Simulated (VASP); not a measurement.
# InSb (F-43m) in VASP: notebook, part 3 of 3

VASP 6.6.1. Earlier steps stand in the parts before.

**5. Single point, HSE06**

Contents of POSCAR:

```
InSb
1.0
    0.0000000000      3.2795130034      3.2795130034
    3.2795130034      0.0000000000      3.2795130034
    3.2795130034      3.2795130034      0.0000000000
In Sb
1 1
Direct
    0.0000000000      0.0000000000      0.0000000000
    0.2500000000      0.2500000000      0.2500000000
```

Contents of INCAR.step1:

```
PREC     = Accurate       # precision mode
ENCUT    = 400            # plane-wave cutoff, eV
EDIFF    = 1E-5           # SCF threshold, eV
ISMEAR   = -1             # smearing method
SIGMA    = 0.02           # smearing width, eV
LREAL    = F              # projectors in reciprocal space
LASPH    = T              # aspherical terms in the spheres
NELM     = 120            # most SCF steps
ALGO     = Normal         # electronic algorithm
ISIF     = 2              # what is computed and relaxed
LWAVE    = T              # write WAVECAR
LCHARG   = F              # write CHGCAR
GGA      = PE             # functional
NBANDS   = 16             # bands
GGA_COMPAT= F
```

Contents of INCAR.step2:

```
PREC     = Accurate       # precision mode
ENCUT    = 400            # plane-wave cutoff, eV
EDIFF    = 1E-6           # SCF threshold, eV
ISMEAR   = -1             # smearing method
SIGMA    = 0.02           # smearing width, eV
LREAL    = F              # projectors in reciprocal space
LASPH    = T              # aspherical terms in the spheres
NELM     = 120            # most SCF steps
ALGO     = Normal         # electronic algorithm
ISIF     = 2              # what is computed and relaxed
LWAVE    = F              # write WAVECAR
LCHARG   = F              # write CHGCAR
GGA      = PE             # functional
LHFCALC  = T              # exact exchange
HFSCREEN = 0.2079         # screening, 1/A
PRECFOCK = Normal       
ISTART   = 1            
NBANDS   = 16             # bands
GGA_COMPAT= F
```

Contents of KPOINTS:

```
Automatic mesh
0
Gamma
  2 2 2
```

Potentials or basis: VASP PAW PBE potentials, release 64 (In_d, Sb).

Command:

```bash
$ cat potpaw_PBE.64/In_d/POTCAR potpaw_PBE.64/Sb/POTCAR > POTCAR
$ cp INCAR.step1 INCAR
$ mpirun -np 1 vasp_std > vasp.out
$ cp INCAR.step2 INCAR
$ mpirun -np 1 vasp_std > vasp.out
```

OUTCAR:

```text
PREC = Accurate
   ENCUT = 400
   EDIFF = 1E-6
   ISMEAR = -1
   LREAL = F
   LASPH = T
   NELM = 120
   ISIF = 2
   GGA = PE
   LHFCALC = T
   HFSCREEN = 0.2079
   PRECFOCK = Normal
   ISTART = 1

 ion  position               nearest neighbor table
   1  0.000  0.000  0.000-   2 2.84   2 2.84   2 2.84   2 2.84
   2  0.250  0.250  0.250-   1 2.84   1 2.84   1 2.84   1 2.84

  LATTYP: Found a face centered cubic cell.
 ALAT       =     6.5590260068

  Lattice vectors:

 A1 = (   0.0000000000,   3.2795130034,   3.2795130034)
 A2 = (   3.2795130034,   0.0000000000,   3.2795130034)
 A3 = (   3.2795130034,   3.2795130034,   0.0000000000)

Analysis of symmetry for initial positions (statically):
=====================================================================
 Subroutine PRICEL returns:
 Original cell was already a primitive cell.

[... 148 lines left out ...]
  ext. energy  EPLUGINS =         0.00000000
  ---------------------------------------------------
  free energy    TOTEN  =        -6.68830709 eV

  energy without entropy =       -6.68830701  energy(sigma->0) =       -6.68830705

 E-fermi :   4.7176     XC(G=0):  -6.9851

 val. band max:        4.4064966262   @ k =   0.0000   0.0000   0.0000
 cond. band min:       5.0066238231   @ k =   0.0000   0.0000   0.0000
 fundamental gap:      0.6001271970
 Fermi energy:         4.7175514776

 k-point     1 :       0.0000    0.0000    0.0000
  band No.  band energies     occupation
      1     -12.0328      2.00000
      2     -12.0328      2.00000
      3     -12.0328      2.00000
      4     -11.9574      2.00000
      5     -11.9574      2.00000
      6      -6.8587      2.00000
[... 34 lines left out ...]
      3     -11.9942      2.00000
      4     -11.9717      2.00000
      5     -11.9491      2.00000
      6      -4.7591      2.00000
[... 8 lines left out ...]
     15      15.5432      0.00000
     16      15.8732      0.00000

------------------------ aborting loop because EDIFF is reached ----------------------------------------

  FORCE on cell =-STRESS in cart. coord.  units (eV):
  Direction    XX          YY          ZZ          XY          YZ          ZX
  --------------------------------------------------------------------------------------
  -------------------------------------------------------------------------------------
  Total        0.9160199      0.9160199      0.9160199      0.0000000      0.0000000     -0.0000000
  in kB       20.8045065     20.8045065     20.8045065      0.0000000      0.0000000     -0.0000000
  external PRESSURE =      20.8045065 kB  Pullay stress =       0.0000000 kB

 VOLUME and BASIS-vectors are now :
 -----------------------------------------------------------------------------
  energy-cutoff  :      400.00
  volume of cell :       70.54
      direct lattice vectors                 reciprocal lattice vectors
     0.000000000  3.279513003  3.279513003    -0.152461661  0.152461661  0.152461661
     3.279513003  0.000000000  3.279513003     0.152461661 -0.152461661  0.152461661
     3.279513003  3.279513003  0.000000000     0.152461661  0.152461661 -0.152461661

 POSITION                                       TOTAL-FORCE (eV/Angst)
 -----------------------------------------------------------------------------------
      0.00000      0.00000      0.00000         0.000000     -0.000000      0.000000
      1.63976      1.63976      1.63976        -0.000000      0.000000     -0.000000
 -----------------------------------------------------------------------------------
    total drift:                               -0.000117      0.000214      0.000094

  FREE ENERGIE OF THE ION-ELECTRON SYSTEM (eV)
  ---------------------------------------------------
  free  energy   TOTEN  =        -6.6883070907 eV

  energy  without entropy=       -6.6883070062  energy(sigma->0) =       -6.68830705
```

OUTCAR.step1:

```text
PREC = Accurate
   ENCUT = 400
   EDIFF = 1E-5
   ISMEAR = -1
   LREAL = F
[... 254 lines left out ...]
      0.00000      0.00000      0.00000        -0.000000     -0.000000     -0.000000
      1.63976      1.63976      1.63976         0.000000      0.000000      0.000000
 -----------------------------------------------------------------------------------
    total drift:                                0.000001      0.000001      0.000001

  FREE ENERGIE OF THE ION-ELECTRON SYSTEM (eV)
  ---------------------------------------------------
  free  energy   TOTEN  =        -5.0798045259 eV

  energy  without entropy=       -5.0702568123  energy(sigma->0) =       -5.07503067
```

OSZICAR.step1:

```text
N       E                     dE             d eps       ncg     rms          rms(c)
DAV:   1     0.109923858284E+03    0.10992E+03   -0.65673E+03    96   0.868E+02
DAV:   2     0.200099546037E+01   -0.10792E+03   -0.10323E+03    96   0.253E+02
DAV:   3    -0.510116839345E+01   -0.71022E+01   -0.70739E+01   136   0.705E+01
DAV:   4    -0.526952198383E+01   -0.16835E+00   -0.16832E+00   104   0.128E+01
DAV:   5    -0.528100607038E+01   -0.11484E-01   -0.11484E-01   168   0.271E+00    0.415E+00
DAV:   6    -0.509293665019E+01    0.18807E+00   -0.26184E-01   120   0.647E+00    0.250E+00
DAV:   7    -0.506976495169E+01    0.23172E-01   -0.14046E-01   144   0.249E+00    0.831E-01
DAV:   8    -0.507745375872E+01   -0.76888E-02   -0.18743E-02   104   0.133E+00    0.309E-01
DAV:   9    -0.507933783867E+01   -0.18841E-02   -0.17193E-03   120   0.443E-01    0.119E-01
DAV:  10    -0.507973012602E+01   -0.39229E-03   -0.23388E-04   104   0.904E-02    0.440E-02
DAV:  11    -0.507980391468E+01   -0.73789E-04   -0.98038E-05   128   0.794E-02    0.211E-02
DAV:  12    -0.507980452591E+01   -0.61122E-06   -0.46959E-06    88   0.180E-02
   1 F= -.50798045E+01 E0= -.50750307E+01  d E =-.954771E-02
```

It took 33 s on 1 thread of Intel Xeon 8481C, shared host; peak memory 0.28 GiB.

What came out:

```yaml
Free_energy: -6.6883 eV
Pressure: 2.1 GPa
Band_gap_on_the_k_mesh: 0.60 eV
```

Caveat: the k points lie up to 0.83 Å⁻¹ apart, too coarse for converged energies, forces and pressures; the PAW data sets were made with another functional, which shifts forces and pressure a little; spin-orbit coupling is left out, which moves the levels of the heavy elements.

**6. Single point, PBEsol**

Contents of INCAR:

```
SYSTEM = InSb
ALGO = Normal
EDIFF = 1E-6
ENCUT = 500
GGA = PS
GGA_COMPAT = .FALSE.
ISIF = 2
ISMEAR = -1
LASPH = .TRUE.
LCHARG = .FALSE.
LREAL = .FALSE.
LWAVE = .FALSE.
NBANDS = 16
NELM = 120
PREC = Accurate
SIGMA = 0.2
```

Contents of KPOINTS:

```
k-points
0
G
  4 4 4
  0 0 0
```

POSCAR is that of step 5.

Potentials or basis: VASP PAW PBE potentials, release 64 (In_d, Sb).

Command:

```bash
$ cat potpaw_PBE.64/In_d/POTCAR potpaw_PBE.64/Sb/POTCAR > POTCAR
$ mpirun -np 1 vasp_std > vasp.out
```

Wall time 9.3 s (1 thread of Intel Xeon 8481C, shared host); peak memory 0.2 GiB.

The run converged. Its results:

```
Free energy            : -7.5724 eV
Pressure               : -0.1 GPa
Band gap on the k mesh : zero (filled and empty bands touch)
```

Levels at points of the mesh, in eV from the Fermi level:
```
           k point  band 6  band 7  band 8  band 9  band 10  band 11  band 12  band 13
(0.00, 0.00, 0.00)  -10.60   -0.55   -0.08   -0.08    -0.08     2.84     2.84     2.84
(0.50, 0.00, 0.00)   -9.31   -5.58   -1.04   -1.04     0.32     3.68     3.68     5.89
(0.50, 0.50, 0.00)   -8.74   -5.88   -2.24   -2.24     1.20     1.23     7.82     7.82
```

Caveat: the k points lie up to 0.41 Å⁻¹ apart; semilocal functionals underestimate gaps, and a narrow one can read as zero; the PAW data sets were made with another functional, which shifts forces and pressure a little; spin-orbit coupling is left out, which moves the levels of the heavy elements.

**7. Overview**

| level | k mesh | cutoff (eV) | smearing | grid for exact exchange (PRECFOCK) | share of exact exchange | screening parameter | gap on the mesh (eV) | pressure (GPa) |
| --- | --- | --- | --- | --- | --- | --- | --- | --- |
| PBEsol | 4 × 4 × 4 | 500 | gaussian 0.001 eV | - | - | - | none | -0.3 |
| PBEsol | 4 × 4 × 4 | 500 | fermi-dirac 0.02 eV | - | - | - | none | -0.3 |
| PBEsol | 4 × 4 × 4 | 500 | fermi-dirac 0.5 eV | - | - | - | none | 0.8 |
| HSE06 | 2 × 2 × 2 | 400 | fermi-dirac 0.02 eV | Normal | 0.25 | 0.2079 1/Å | 0.60 | 2.1 |
| PBEsol | 4 × 4 × 4 | 500 | fermi-dirac 0.2 eV | - | - | - | none | -0.1 |

Alike in all rows: task single point; potentials or basis VASP PAW PBE potentials, release 64 (In_d, Sb); no spin polarisation; cell as given.

Caveats: all runs use coarse meshes; the PAW data sets were made with another functional, which shifts forces and pressure a little; spin-orbit coupling is left out, which moves the levels of the heavy elements; semilocal functionals underestimate gaps, and a narrow one can read as zero (at least some runs); so wide a smearing shifts energies and pressures (at least some runs).

Absolute energies hang on the potentials; compare differences alone.

The gap in the log of VASP goes by the Fermi energy; the results here count the filled bands.